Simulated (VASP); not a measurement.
Write the native input for VASP 6.6.1 that does the following.

```yaml
Task: single point
Functional: BLYP
Potentials_or_basis: VASP PAW PBE potentials, release 64 (Cr_pv)
Cutoff: 520 eV
k_mesh: 15 × 15 × 15
Occupations: fermi-dirac, width 0.1 eV
Spin: no spin polarisation
Dipole_correction: no
Further_INCAR_settings: ALGO = Normal; EDIFF = 1e-07; NBANDS = 12
```

The structure of Cr lies in POSCAR:

```
Cr
1.0
    2.3026956316      0.0000000000      0.0000000000
    0.0000000000      2.3026956316      0.0000000000
    0.0000000000      0.0000000000      2.3026956316
Cr
1
Direct
    0.0000000000      0.0000000000      0.0000000000
```

This cell differs from its parent crystal: volume scaled by 0.92.

These files were run (other wordings do the same):

INCAR

```
AGGAC = 1.0
AGGAX = 1.0
ALDAC = 0.0
ALDAX = 1.0
ALGO = Normal
EDIFF = 1E-7
ENCUT = 520
GGA = B5
ISIF = 2
ISMEAR = -1
LASPH = T
LCHARG = F
LREAL = F
LWAVE = F
NBANDS = 12
NELM = 60
PREC = Accurate
SIGMA = 0.1
```

KPOINTS

```
k-points
0
Gamma
  15 15 15
```

Potentials or basis: VASP PAW PBE potentials, release 64 (Cr_pv).

Run with:

```console
$ cat potpaw_PBE.64/Cr_pv/POTCAR > POTCAR
$ mpirun -np 1 vasp_std > vasp.out
```

It gave:

```yaml
Pressure: 17.9 GPa
Band_gap_on_the_k_mesh: zero (band 6 reaches 11.83 eV, above the bottom of band 7 at 9.99 eV)
```

Caveat: the PAW data sets were made with another functional, which shifts forces and pressure a little; the run has no spin polarisation.

Wall time 8.1 s on 1 thread of Intel(R) Xeon(R) 6975P-C (Granite Rapids), on a shared host, peak memory 0.12 GiB.
